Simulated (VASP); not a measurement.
Zr3AlN3: single point with PBE

Zr3AlN3:

```
Zr Al N
1.0
     4.85326    0.00000    0.00000
     0.00000    4.85326    0.00000
     0.00000    0.00000    4.85326
Zr Al N
3 1 3
Direct
  0.50000 0.00000 0.00000
  0.00000 0.50000 0.00000
  0.00000 0.00000 0.50000
  0.00000 0.00000 0.00000
  0.00000 0.50000 0.50000
  0.50000 0.00000 0.50000
  0.50000 0.50000 0.00000
```

The cell was generated, and may not be a known phase.

```
Program             : VASP 6.6.1
Task                : single point
Functional          : PBE
Potentials or basis : VASP PAW PBE potentials, release 64 (Zr_sv, Al, N)
Cutoff              : 600 eV
k mesh              : 3 × 3 × 3
Occupations         : gaussian, width 0.15 eV
Spin                : no spin polarisation
```

```json
{"Pressure": "0.0 GPa", "Band gap on the k mesh": "zero (bands 27 and 28 overlap by 0.21 eV)"}
```

Levels at points of the mesh, in eV from the Fermi level:
| k point | band 24 | band 25 | band 26 | band 27 | band 28 | band 29 | band 30 | band 31 |
| --- | --- | --- | --- | --- | --- | --- | --- | --- |
| (0.00, 0.00, 0.00) | -0.60 | -0.60 | 0.16 | 0.16 | 0.16 | 2.51 | 2.51 | 3.20 |

It took 43 s on 1 thread of Intel(R) Xeon(R) Processor (Emerald Rapids) (shared host), peak memory 0.24 GiB.

Caveat: the k points lie up to 0.43 Å⁻¹ apart.
